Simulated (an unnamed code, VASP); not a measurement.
# One calculation of Ti3Zn, two programs

File INCAR:

```
  PREC = Accurate
  ENCUT = 520
  EDIFF = 1E-6
  ISMEAR = 0
  SIGMA = 0.15
  LREAL = F
  LASPH = T
  NELM = 100
  ALGO = Fast
  ISIF = 2
  LWAVE = F
  LCHARG = F
  GGA = CA
  NBANDS = 32
```

The input KPOINTS:

```
regular mesh
0
Gamma
  12 12 12
```

Contents of POSCAR:

```
Ti3Zn
1.0
    3.9100542040     -0.0347139598     -0.0347139598
   -0.0347139598      3.9100542040     -0.0347139598
   -0.0347139598     -0.0347139598      3.9100542040
Ti Zn
3 1
Direct
    0.0000000000      0.5000000000      0.5000000000
    0.5000000000      0.0000000000      0.5000000000
    0.5000000000      0.5000000000      0.0000000000
    0.0000000000      0.0000000000      0.0000000000
```

Input for the unnamed code:

```yaml
crystal:
  lattice:
    - [3.910054204, -0.0347139598, -0.0347139598]
    - [-0.0347139598, 3.910054204, -0.0347139598]
    - [-0.0347139598, -0.0347139598, 3.910054204]
  atoms:
    - { symbol: Ti, position: [0.0, 0.5, 0.5] }
    - { symbol: Ti, position: [0.5, 0.0, 0.5] }
    - { symbol: Ti, position: [0.5, 0.5, 0.0] }
    - { symbol: Zn, position: [0.0, 0.0, 0.0] }
basis:
  ecutwfc: 520.0
kpoints:
  mp_grid: { grid: [12, 12, 12] }
hamiltonian:
  xc: lda
scf:
  occupations: { method: gaussian, width: 0.15 }
output:
  forces: true
  stress: true
  eigenvalues: true
```

Alike in both runs: task single point; functional LDA; k mesh 12 × 12 × 12; occupations gaussian, width 0.15 eV; no spin polarisation.

|  | VASP | unnamed code |
| --- | --- | --- |
| version | VASP 6.6.1 | unnamed code |
| potentials or method | VASP PAW LDA potentials, release 64 (Ti_sv, Zn) | scalar-relativistic, plane waves, PAW |
| plane-wave cutoff (eV) | 520 | 520 |
| valence electrons in the cell | 48 | 48 |

```tsv
	VASP	unnamed code	unnamed code less VASP
gap on the k mesh at the Fermi level (eV)	none	none	-
pressure (GPa)	0.3	0.1	-0.19
traceless stress, the component that is largest in VASP (GPa)	1.21	1.21	-0.002
```

LDA's correlation is that of Perdew and Zunger in VASP and of Perdew and Wang (1992) in the unnamed code. A gap of «none» marks a metal or a gap that the smearing closes.

Run times:

- unnamed code: 8.9 s of wall time on 2 threads of an Intel Xeon Platinum 8488C (Sapphire Rapids), started by `dft run input.yaml --threads 2 --pin off --max-ram 4096MiB --backend cpu --events-out ev --progress --plain --runs-dir out`.

Each run was timed once on a shared host, so it is rough. A run may also have computed things that aren't shown. The unnamed code was a development build. These times show the scale of the cost.
